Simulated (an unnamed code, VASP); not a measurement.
## N in VASP and in the unnamed code

```
N
1.0
     4.36711    0.00000    0.00000
    -2.18355    3.78202    0.00000
     0.00000    0.00000    7.27345
N
4
Direct
  0.33333 0.66667 0.32562
  0.33333 0.66667 0.17438
  0.66667 0.33333 0.82562
  0.66667 0.33333 0.67438
```

Change from the starting cell: strain along c alone, the other axes held, atoms relaxed: -2.0 %.

Alike in both runs: functional PBEsol; k mesh 6 × 6 × 4; occupations gaussian, width 0.02 eV; no spin polarisation.

The unnamed code relaxed the structure, and its values are those at the end. VASP's run is a single point on that final structure, the one shown.

```csv
,VASP,unnamed code
version,VASP 6.6.1,unnamed code
potentials or method,"VASP PAW PBE potentials, release 64 (N)","scalar-relativistic, plane waves, PAW"
plane-wave cutoff (eV),520,420
valence electrons in the cell,20,20
```

|  | VASP | unnamed code | unnamed code less VASP |
| --- | --- | --- | --- |
| gap on the k mesh at the Fermi level (eV) | 7.29 | 7.34 | +0.046 |
| least direct gap on the mesh (eV) | 7.53 | 7.58 | +0.045 |
| pressure (GPa) | 1.7 | 0.1 | -1.65 |
| rms of the force components (eV/Å) | 1.083 | 0.004 | -1.0795 |

VASP's potentials were made for PBE, not for PBEsol. The unnamed code's warnings: stress scf threshold loose.

Noted on VASP's run: the standard files for N, O and F lose accuracy on very short bonds.

Time and hardware:

|  | VASP | unnamed code |
| --- | --- | --- |
| wall time | not given | 8.2 s |
| run on | 1 core | 1 thread |
| processor | AMD EPYC 9R45 (Zen 5) | Arm Neoverse V1 |
| launch command | `mpirun -np 1 vasp_std > vasp.out` | `dft run input.yaml --threads 1 --pin off --max-ram 2560MiB --backend cpu --events-out ev --progress --plain --runs-dir out` |

Each run was timed once on a host shared with other jobs, which can slow it. The unnamed code's time covers its whole relaxation, of 5 steps. The unnamed code was a development build.
